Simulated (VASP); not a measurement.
Hf8HO15 (a cell with a defect): single point with LDA

The system is Hf8HO15 (a cell with a defect).

```
Hf O H
1.0
    -0.89291    5.21249    5.27760
     4.26871    0.00000    5.27256
     5.16162    5.21249   -0.00503
Hf O H
8 15 1
Direct
  0.43319 0.26822 0.01596
  0.94386 0.76482 0.51388
  0.00409 0.77452 0.95429
  0.51138 0.26811 0.44870
  0.05690 0.23181 0.49192
  0.57214 0.73597 0.98591
  0.48518 0.71820 0.56773
  0.97982 0.23171 0.06043
  0.13612 0.84385 0.60395
  0.62847 0.35306 0.11659
  0.10176 0.41575 0.15508
  0.59736 0.91747 0.64298
  0.36477 0.65250 0.89367
  0.85734 0.15854 0.40137
  0.40189 0.07319 0.36186
  0.91188 0.57685 0.83431
  0.30262 0.03324 0.04943
  0.79872 0.53539 0.53522
  0.03619 0.12547 0.80546
  0.20243 0.46483 0.45567
  0.69341 0.97769 0.95317
  0.46684 0.38275 0.68100
  0.95401 0.88273 0.19836
  0.52992 0.62253 0.30834
```

```json
{
 "Program": "VASP 6.6.1",
 "Task": "single point",
 "Functional": "LDA",
 "Potentials or basis": "VASP PAW LDA potentials, release 64 (Hf_pv, O, H)",
 "Cutoff": "520 eV",
 "k mesh": "1 × 1 × 1, shifted",
 "Occupations": "fermi-dirac, width 0.01 eV",
 "Spin": "no spin polarisation",
 "Dipole correction": "no",
 "Charge": "-1",
 "Further INCAR settings": "ALGO = Normal; EDIFF = 1e-06; NBANDS = 104; NELECT = 172.0"
}
```

| Quantity | Value |
| --- | --- |
| Largest force | 0.534 eV/Å |

Forces in eV/Å, atoms in the order of the input:
```
Hf  -0.293  0.008 -0.249
Hf   0.086 -0.144 -0.005
Hf   0.101 -0.159  0.366
Hf  -0.149  0.018 -0.013
Hf   0.065  0.073 -0.019
Hf  -0.072 -0.122  0.515
Hf   0.303  0.174 -0.119
Hf  -0.136  0.138 -0.124
O    0.086  0.011  0.068
O    0.235 -0.148 -0.100
O   -0.357 -0.176  0.089
O   -0.105  0.039 -0.126
O   -0.274  0.115 -0.042
O   -0.153 -0.014  0.049
O    0.269  0.041 -0.002
O    0.289  0.078 -0.122
O    0.081 -0.062  0.297
O   -0.074  0.093  0.148
O    0.072 -0.083 -0.118
O   -0.036 -0.009 -0.201
O    0.026 -0.057 -0.375
O    0.129  0.134  0.040
O   -0.139 -0.022  0.064
H    0.045  0.074 -0.021
```

Levels at points of the mesh, in eV from the Fermi level:
```
           k point  band 82  band 83  band 84  band 85  band 86  band 87  band 88  band 89  band 90  band 91
(0.25, 0.25, 0.25)    -4.69    -4.52    -4.33    -4.17    -0.37     0.27     0.41     0.52     0.84     1.01
```

Wall time 2.3 min on 1 thread of Intel Xeon 8481C (shared host), peak memory 0.32 GiB.

Caveat: the k points lie up to 0.55 Å⁻¹ apart; the cell carries a net charge on a neutralising background, which shifts energy and pressure; the cell is charged against a uniform background, so pressure and absolute levels hang on convention; spin-orbit coupling is left out, which moves the levels of the heavy elements.
